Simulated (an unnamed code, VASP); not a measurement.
**One calculation of TiCo, two programs**

```
Ti Co
1.0
     2.98611    0.00000    0.00000
     0.00000    2.94132    0.00000
     0.00000    0.00000    2.98611
Ti Co
1 1
Cartesian
  0.0000 0.0000 0.0000
  1.4931 1.4707 1.4931
```

Change from the starting cell: strain -0.0150 x Voigt [0, 1, 0, 0, 0, 0], atoms carried along.

Alike in both runs: task single point; functional PBEsol; k mesh 16 × 16 × 16; occupations gaussian, width 0.15 eV; collinear spin.

|  | VASP | unnamed code |
| --- | --- | --- |
| version | VASP 6.6.1 | unnamed code |
| potentials or method | VASP PAW PBE potentials, release 64 (Ti_sv, Co) | scalar-relativistic, plane waves, PAW |
| plane-wave cutoff (eV) | 520 | 420 |
| valence electrons in the cell | 21 | 29 |

```csv
,VASP,unnamed code,unnamed code less VASP
gap on the k mesh at the Fermi level (eV),none,none,-
pressure (GPa),-5.8,-5.3,+0.48
"traceless stress, the component that is largest in VASP (GPa)",0.94,1.06,+0.118
net moment per atom (μB),0.36,0.38,+0.025
size of the moment on the site where the two differ most (μB),0.76,0.83,+0.065
```

VASP's potentials were made for PBE, not for PBEsol. Site moments also hang on the region over which each program counts them. A gap of «none» marks a metal or a gap that the smearing closes. With one functional, cell and mesh, what is left measures potentials, basis and numerics. VASP's potentials hold 21 valence electrons a cell and the unnamed code's 29, so a difference there can come from the potentials and not from the codes.

Time and hardware:

- unnamed code: 38 s of wall time on 1 thread of an AMD EPYC 7R43 (Zen 3), started by `dft run input.yaml --threads 1 --pin off --max-ram 2560MiB --backend cpu --events-out ev --progress --plain --runs-dir out`.

Each time is that of a single run on a shared host, so it is rough. A time includes anything else that the run computed. The unnamed code was a development build.
